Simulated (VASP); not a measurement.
# YMn3 (Pm-3m) in VASP: notebook

The runs below take YMn3 through single point, relaxation of cell and atoms, with PBE.

Program: VASP 6.6.1. These are calculated values, not measurements. Logs are shortened: lines on timing, memory, paths and dates and some standing lists are left out, and cuts for length are marked.

## (1) The cell of the first run

It takes space group Pm-3m (No. 221, cubic). Conventional cell: a = 4.101 Å, b = 4.101 Å, c = 4.101 Å, α = 90.00°, β = 90.00°, γ = 90.00°. Mn (site symmetry 4/mmm) has 8 Mn at 2.90 Å and 4 Y at 2.90 Å within 3.8 Å. Y (site symmetry m-3m) has 12 Mn at 2.90 Å within 3.8 Å.

## (2) Single point, PBE, collinear spin, ferromagnetic start

INCAR

```
  PREC = Accurate
  ENCUT = 520
  EDIFF = 1E-7
  ISMEAR = 0
  SIGMA = 0.1
  LREAL = F
  LASPH = T
  NELM = 150
  ALGO = Fast
  ISIF = 2
  LWAVE = F
  LCHARG = F
  ISPIN = 2
  MAGMOM = 5 5 5 0
  LORBIT = 11
  LMAXMIX = 4
  GGA = PE
  NBANDS = 37
```

KPOINTS

```
Automatic mesh
0
Gamma
  10 10 10
```

POSCAR

```
YMn3
1.0
    4.1008586498      0.0000000000      0.0000000000
    0.0000000000      4.1008586498      0.0000000000
    0.0000000000      0.0000000000      4.1008586498
Mn Y
3 1
Direct
    0.0000000000      0.5000000000      0.5000000000
    0.5000000000      0.0000000000      0.5000000000
    0.5000000000      0.5000000000      0.0000000000
    0.0000000000      0.0000000000      0.0000000000
```

Potentials or basis: VASP PAW PBE potentials, release 64 (Mn_pv, Y_sv).

Run with:

```
cat potpaw_PBE.64/Mn_pv/POTCAR potpaw_PBE.64/Y_sv/POTCAR > POTCAR
mpirun -np 1 vasp_std > vasp.out
```

OUTCAR:

```text
PREC = Accurate
   ENCUT = 520
   EDIFF = 1E-7
   ISMEAR = 0
   LREAL = F
   LASPH = T
   NELM = 150
   ISIF = 2
   ISPIN = 2
   LORBIT = 11
   GGA = PE

 ion  position               nearest neighbor table
   1  0.000  0.500  0.500-   2 2.90   3 2.90   4 2.90   3 2.90   4 2.90   2 2.90   4 2.90   4 2.90
                             2 2.90   3 2.90   3 2.90   2 2.90
   2  0.500  0.000  0.500-   1 2.90   3 2.90   4 2.90   3 2.90   4 2.90   1 2.90   3 2.90   3 2.90
                             1 2.90   4 2.90   4 2.90   1 2.90
   3  0.500  0.500  0.000-   1 2.90   2 2.90   4 2.90   1 2.90   2 2.90   2 2.90   4 2.90   2 2.90
                             1 2.90   4 2.90   1 2.90   4 2.90
   4  0.000  0.000  0.000-   1 2.90   2 2.90   3 2.90   1 2.90   2 2.90   1 2.90   3 2.90   1 2.90
                             2 2.90   3 2.90   2 2.90   3 2.90

  LATTYP: Found a simple cubic cell.
 ALAT       =     4.1008586498

  Lattice vectors:

 A1 = (   4.1008586498,   0.0000000000,   0.0000000000)
 A2 = (   0.0000000000,   4.1008586498,   0.0000000000)
 A3 = (   0.0000000000,   0.0000000000,   4.1008586498)

Analysis of symmetry for initial positions (statically):
=====================================================================
 Subroutine PRICEL returns:
 Original cell was already a primitive cell.

 Routine SETGRP: Setting up the symmetry group for a
 simple cubic supercell.

 Subroutine GETGRP returns: Found 48 space group operations
 (whereof 48 operations were pure point group operations)
 out of a pool of 48 trial point group operations.

The static configuration has the point symmetry O_h .

Analysis of symmetry for dynamics (positions and initial velocities):
=====================================================================
 Subroutine PRICEL returns:
 Original cell was already a primitive cell.

 Routine SETGRP: Setting up the symmetry group for a
 simple cubic supercell.

 Subroutine GETGRP returns: Found 48 space group operations
 (whereof 48 operations were pure point group operations)
 out of a pool of 48 trial point group operations.

The dynamic configuration has the point symmetry O_h .

Analysis of structural, dynamic, and magnetic symmetry:
=====================================================================
 Subroutine PRICEL returns:
 Original cell was already a primitive cell.
[... 135 lines left out ...]
  Thomas-Fermi vector in A             =   2.585923
   LORBIT       =     11    0 simple, 1 ext, 2 COOP (PROOUT), +10 PAW based schemes
   GGA     = PE    functional components
   LHFCALC =     F    Hartree Fock is set to
   AEXX    =    0.0000 exact exchange contribution
   IVDW    =     0    specifies the selected vdW correction
   LEPSILON=     F    determine dielectric tensor
   LRPA    =     F    only Hartree local field effects (RPA)
 spin polarized calculation
 RMM-DIIS sequential band-by-band and
 Gauss-broadening in eV      SIGMA  =   0.10
  energy-cutoff  :      520.00
  volume of cell :       68.96
 maximum number of plane-waves:      1875
   NGX = 15   NGY = 15   NGZ = 15

 number of electron      50.0000000 magnetization      15.0000000

 number of electron      49.9999995 magnetization       9.6966433

 Free energy of the ion-electron system (eV)
  ---------------------------------------------------
  ext. energy  EPLUGINS =         0.00000000
  ---------------------------------------------------
  free energy    TOTEN  =       -31.98873478 eV

  energy without entropy =      -31.97449583  energy(sigma->0) =      -31.98161530

 E-fermi :   6.1351     XC(G=0): -11.5646

 val. band max:        6.1275230966   @ k =   0.4000   0.4000   0.0000
 cond. band min:       6.1392082797   @ k =   0.4000   0.4000   0.3000
 fundamental gap:      0.0116851830
 Fermi energy:         6.1351282442

 spin component 1

 k-point     1 :       0.0000    0.0000    0.0000
  band No.  band energies     occupation
      1     -43.2172      1.00000
      2     -43.2172      1.00000
      3     -43.2172      1.00000
      4     -43.1884      1.00000
      5     -43.1884      1.00000
      6     -43.1884      1.00000
[... 949 lines left out ...]
     36      12.0655      0.00000
     37      12.2842      0.00000

 [... further k-points ...]

 spin component 2

 k-point     1 :       0.0000    0.0000    0.0000
  band No.  band energies     occupation
      1     -39.7967      1.00000
      2     -39.7967      1.00000
      3     -39.7967      1.00000
      4     -39.7596      1.00000
      5     -39.7596      1.00000
      6     -39.7596      1.00000
[... 949 lines left out ...]
     36      12.9414      0.00000
     37      13.0992      0.00000

 [... further k-points ...]
[... 5 lines left out ...]
  --------------------------------------------------------------------------------------
  -------------------------------------------------------------------------------------
  Total       -0.0395341     -0.0395341     -0.0395341      0.0000000     -0.0000000      0.0000000
  in kB       -0.9184557     -0.9184557     -0.9184557      0.0000000     -0.0000000      0.0000000
  external PRESSURE =      -0.9184557 kB  Pullay stress =       0.0000000 kB

 VOLUME and BASIS-vectors are now :
 -----------------------------------------------------------------------------
  energy-cutoff  :      520.00
  volume of cell :       68.96
      direct lattice vectors                 reciprocal lattice vectors
     4.100858650  0.000000000  0.000000000     0.243851370  0.000000000  0.000000000
     0.000000000  4.100858650  0.000000000     0.000000000  0.243851370  0.000000000
     0.000000000  0.000000000  4.100858650     0.000000000  0.000000000  0.243851370

 POSITION                                       TOTAL-FORCE (eV/Angst)
 -----------------------------------------------------------------------------------
      0.00000      2.05043      2.05043         0.000000      0.000000      0.000000
      2.05043      0.00000      2.05043         0.000000      0.000000      0.000000
      2.05043      2.05043      0.00000         0.000000      0.000000      0.000000
      0.00000      0.00000      0.00000         0.000000      0.000000      0.000000
 -----------------------------------------------------------------------------------
    total drift:                                0.000000      0.000000     -0.000000

  FREE ENERGIE OF THE ION-ELECTRON SYSTEM (eV)
  ---------------------------------------------------
  free  energy   TOTEN  =       -31.9887347754 eV

  energy  without entropy=      -31.9744958254  energy(sigma->0) =      -31.98161530

 total charge

# of ion       s       p       d       f       tot
--------------------------------------------------
    1        0.338   6.203   5.005   0.000  11.546
    2        0.338   6.203   5.005   0.000  11.546
    3        0.338   6.203   5.005   0.000  11.546
    4        2.304   6.385   1.259   0.052  10.001
--------------------------------------------------
tot          3.319  24.993  16.275   0.052  44.639

 magnetization (x)

# of ion       s       p       d       f       tot
--------------------------------------------------
    1        0.005   0.005   3.218   0.000   3.228
    2        0.005   0.005   3.218   0.000   3.228
    3        0.005   0.005   3.218   0.000   3.228
    4       -0.032   0.023  -0.246   0.011  -0.244
--------------------------------------------------
tot         -0.017   0.037   9.409   0.011   9.441
```

It took 2.9 min on 1 thread of Intel Xeon 6975P-C (Granite Rapids), shared host; peak memory 0.35 GiB.

What came out:

| Item | Value |
| --- | --- |
| Free energy | -31.9887 eV |
| Pressure | -0.1 GPa |
| Net moment | 9.70 μB per cell |
| Site moments | Mn +3.23; Y -0.24 μB |
| Valence electrons inside the program's atomic spheres | Mn 11.55; Y 10.00 |

## (3) Single point, PBE, collinear spin, ferromagnetic start

INCAR

```
PREC = Accurate
ENCUT = 520
EDIFF = 1E-6
ISMEAR = 0
SIGMA = 0.1
LREAL = F
LASPH = T
NELM = 150
ALGO = Normal
ISIF = 2
LWAVE = F
LCHARG = T
ISPIN = 2
MAGMOM = 0.5 0.5 0.5 0
LORBIT = 11
LMAXMIX = 4
GGA = PE
LELF = T
LVHAR = T
NBANDS = 37
```

KPOINTS is that of step 2.

POSCAR is that of step 2.

Potentials or basis: VASP PAW PBE potentials, release 64 (Mn_pv, Y_sv).

Run with:

```
cat potpaw_PBE.64/Mn_pv/POTCAR potpaw_PBE.64/Y_sv/POTCAR > POTCAR
mpirun -np 1 vasp_std > vasp.out
```

Run time: 2.1 min. Hardware: 1 thread of Intel Xeon 6975P-C (Granite Rapids), shared host; peak memory 0.35 GiB.

The run converged. Its results:

| Property | Result |
| --- | --- |
| Free energy | -31.9887 eV |
| Pressure | -0.1 GPa |
| Net moment | 9.70 μB per cell |
| Site moments | Mn +3.23; Y -0.24 μB |
| Valence electrons inside the program's atomic spheres | Mn 11.55; Y 10.00 |

Levels at points of the mesh, in eV from the Fermi level:
Spin up:
```
           k point  band 28  band 29  band 30  band 31  band 32  band 33
(0.00, 0.00, 0.00)    -0.38    -0.38     2.24     2.24     2.24     2.51
(0.50, 0.00, 0.00)    -1.46    -1.04    -0.38     1.57     1.57     2.04
(0.50, 0.50, 0.00)    -1.54    -1.28    -1.13     0.85     0.85     2.45
(0.50, 0.50, 0.50)    -0.60    -0.57     0.82     0.82     0.82     1.54
```
Spin down:
| k point | band 17 | band 18 | band 19 | band 20 | band 21 | band 22 | band 23 | band 24 |
| --- | --- | --- | --- | --- | --- | --- | --- | --- |
| (0.00, 0.00, 0.00) | -1.36 | -1.26 | -1.26 | -1.26 | 0.95 | 0.95 | 0.95 | 2.22 |
| (0.50, 0.00, 0.00) | -0.75 | -0.42 | -0.42 | -0.30 | -0.17 | 0.08 | 0.08 | 1.02 |
| (0.50, 0.50, 0.00) | -1.83 | -0.31 | -0.27 | -0.27 | 0.08 | 0.08 | 0.36 | 0.48 |
| (0.50, 0.50, 0.50) | -1.29 | -0.16 | 0.58 | 0.58 | 0.58 | 1.08 | 1.08 | 1.08 |

(Continued in part 2 of 2.)
